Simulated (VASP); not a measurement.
Input of a VASP 6.6.1 run:

The input INCAR:

```
SYSTEM = Ba2Tl5V3O12
ALGO = Normal
EDIFF = 1E-6
ENCUT = 520
GGA = PS
ISIF = 2
ISMEAR = -1
ISPIN = 2
KPAR = 4
LASPH = .TRUE.
LCHARG = .FALSE.
LMAXMIX = 4
LORBIT = 11
LREAL = Auto
LWAVE = .FALSE.
MAGMOM = 0 0 2 2 2 0 0 0 0 0 0 0 0 0 0 0 0 0 0 0 0 0
NBANDS = 119
NELM = 150
PREC = Accurate
SIGMA = 0.05
```

Contents of KPOINTS:

```
k-points
0
G
  3 3 3
  0 0 0
```

File POSCAR:

```
Ba2Tl5V3O12
1.0
    7.9981184214      0.0000028315      0.0000000000
   -3.9990616629      6.9265723197      0.0000000000
    0.0000000000      0.0000000000      6.7657616247
Ba V Tl O
2 3 5 12
Direct
    0.0000000000      0.0000000000      0.2379349920
    0.0000000000      0.0000000000      0.7620650080
    0.5000000000      0.0000000000      0.0000000000
    0.0000000000      0.5000000000      0.0000000000
    0.5000000000      0.5000000000      0.0000000000
    0.5000000000      0.0000000000      0.5000000000
    0.0000000000      0.5000000000      0.5000000000
    0.5000000000      0.5000000000      0.5000000000
    0.3333333333      0.6666666667      0.2285238725
    0.6666666667      0.3333333333      0.7714761275
    0.3368752305      0.3420917559      0.8111530548
    0.6579082441      0.9947834746      0.8111530548
    0.0052165254      0.6631247695      0.8111530548
    0.3420917559      0.3368752305      0.1888469452
    0.9947834746      0.6579082441      0.1888469452
    0.6631247695      0.0052165254      0.1888469452
    0.6631247695      0.6579082441      0.1888469452
    0.3420917559      0.0052165254      0.1888469452
    0.9947834746      0.3368752305      0.1888469452
    0.6579082441      0.6631247695      0.8111530548
    0.0052165254      0.3420917559      0.8111530548
    0.3368752305      0.9947834746      0.8111530548
```

Potentials or basis: VASP PAW PBE potentials, release 64 (Ba_sv, V_sv, Tl_d, O).

Launch:

```console
$ cat potpaw_PBE.64/Ba_sv/POTCAR potpaw_PBE.64/V_sv/POTCAR potpaw_PBE.64/Tl_d/POTCAR potpaw_PBE.64/O/POTCAR > POTCAR
$ mpirun -np 4 vasp_std > vasp.out
```

Task: What does it give for the pressure?

Result: 0.7 GPa.

Task: Estimate the band gap on the k mesh.

Result: Zero (filled and empty bands overlap).

Task: Predict the largest force.

Result: 0.138 eV/Å.

Forces in eV/Å, atoms in the order of the input:
```
Ba   0.000  0.000  0.138
Ba   0.000  0.000 -0.138
V    0.000  0.000  0.000
V    0.000  0.000  0.000
V    0.000  0.000  0.000
Tl   0.000  0.000  0.000
Tl   0.000  0.000  0.000
Tl   0.000  0.000  0.000
Tl   0.000  0.000  0.004
Tl   0.000  0.000 -0.004
O   -0.001  0.009 -0.044
O   -0.007 -0.005 -0.044
O    0.008 -0.003 -0.044
O    0.008  0.003  0.044
O   -0.001 -0.009  0.044
O   -0.007  0.005  0.044
O    0.001 -0.009  0.044
O    0.007  0.005  0.044
O   -0.008  0.003  0.044
O   -0.008 -0.003 -0.044
O    0.001  0.009 -0.044
O    0.007 -0.005 -0.044
```

Caveat: the moments typed at the start vanished in this run; the PAW data sets were made with another functional, which shifts forces and pressure a little; spin-orbit coupling is left out, which moves the levels of the heavy elements; semilocal functionals often make such compounds metallic where correlation or magnetic order opens a gap, which also shifts bond lengths. With open d or f shells a metallic result of PBEsol can be an artefact of self-interaction; +U or a hybrid may open a gap.

The PBEsol single point behind this (22 atoms in its input) took 7.3 min on 4 MPI ranks of Intel Xeon Platinum 8559C (Emerald Rapids). The host was shared, so the time is rough.
